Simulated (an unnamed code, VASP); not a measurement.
# Two plane-wave programs on TlZnCl3

Contents of POSCAR:

```
TlZnCl3
1.0
    4.9555929944      0.0000000000      0.0000000000
    0.0000000000      4.9555929944      0.0000000000
    0.0000000000      0.0000000000      4.9555929944
Tl Zn Cl
1 1 3
Direct
    0.0000000000      0.0000000000      0.0000000000
    0.5000000000      0.5000000000      0.5000000000
    0.5000000000      0.5000000000      0.0000000000
    0.5000000000      0.0000000000      0.5000000000
    0.0000000000      0.5000000000      0.5000000000
```

File INCAR.step1:

```
SYSTEM = TlZnCl3
PREC     = Accurate       ! precision mode
ENCUT    = 520            ! plane-wave cutoff, eV
ISMEAR   = 0              ! smearing method
SIGMA    = 0.01           ! smearing width, eV
LREAL    = .FALSE.        ! projectors in reciprocal space
LASPH    = .TRUE.         ! aspherical terms in the spheres
NELM     = 100            ! most SCF steps
NBANDS   = 31             ! bands
GGA      = PE             ! functional
ALGO     = Normal         ! electronic algorithm
EDIFF    = 1E-4           ! SCF threshold, eV
LWAVE    = .TRUE.         ! write WAVECAR
LCHARG   = .FALSE.        ! write CHGCAR
```

Contents of INCAR.step2:

```
SYSTEM = TlZnCl3
PREC     = Accurate       ! precision mode
ENCUT    = 520            ! plane-wave cutoff, eV
EDIFF    = 1E-7           ! SCF threshold, eV
ISMEAR   = 0              ! smearing method
SIGMA    = 0.01           ! smearing width, eV
LREAL    = .FALSE.        ! projectors in reciprocal space
LASPH    = .TRUE.         ! aspherical terms in the spheres
NELM     = 100            ! most SCF steps
ALGO     = Normal         ! electronic algorithm
ISIF     = 2              ! what is computed and relaxed
LWAVE    = .FALSE.        ! write WAVECAR
LCHARG   = .TRUE.         ! write CHGCAR
METAGGA  = R2SCAN         ! meta-GGA
LMIXTAU  = .TRUE.       
LELF     = .TRUE.         ! ELF
LVHAR    = .TRUE.       
NBANDS   = 31             ! bands
ISTART   = 1
```

The input KPOINTS:

```
regular mesh
0
G
  4 4 4
  0 0 0
```

Input for the unnamed code:

```yaml
crystal:
  lattice:
    - [4.9555929944, 0.0, 0.0]
    - [0.0, 4.9555929944, 0.0]
    - [0.0, 0.0, 4.9555929944]
  atoms:
    - { symbol: Tl, position: [0.0, 0.0, 0.0] }
    - { symbol: Zn, position: [0.5, 0.5, 0.5] }
    - { symbol: Cl, position: [0.5, 0.5, 0.0] }
    - { symbol: Cl, position: [0.5, 0.0, 0.5] }
    - { symbol: Cl, position: [0.0, 0.5, 0.5] }
kpoints:
  mp_grid: { grid: [4, 4, 4] }
hamiltonian:
  xc: r2scan
scf:
  occupations: { method: fixed }
  n_extra_bands: 5
output:
  forces: true
  stress: true
  eigenvalues: true
```

Alike in both runs: task single point; functional r2SCAN; k mesh 4 × 4 × 4; no spin polarisation.

|  | VASP | unnamed code |
| --- | --- | --- |
| version | VASP 6.6.1 | unnamed code |
| potentials or method | VASP PAW PBE potentials, release 64 (Tl_d, Zn, Cl) | plane waves, PAW |
| plane-wave cutoff (eV) | 520 | 500 |
| occupations | gaussian, width 0.01 eV | fixed |
| valence electrons in the cell | 46 | 46 |

VASP gave:

| Property | Result |
| --- | --- |
| gap on the k mesh at the Fermi level (eV) | 2.18 |
| pressure (GPa) | -1.2 |

What did the unnamed code give for the same quantities?

gap on the k mesh at the Fermi level (eV): 2.17; pressure (GPa): -1.2.

VASP's potentials were made for PBE, not for r2SCAN.

Neither program's run includes spin-orbit coupling.

Cost of the runs:

- unnamed code: 3.4 s of wall time on 2 threads of an Arm Neoverse V2, started by `dft run input.yaml --threads 2 --pin off --max-ram 3686MiB --backend cpu --events-out ev --progress --plain --runs-dir out`.

Each run was timed once on a host shared with other jobs, which can slow it. A run may also have computed things that aren't shown. The unnamed code was a development build. These times show the scale of the cost.
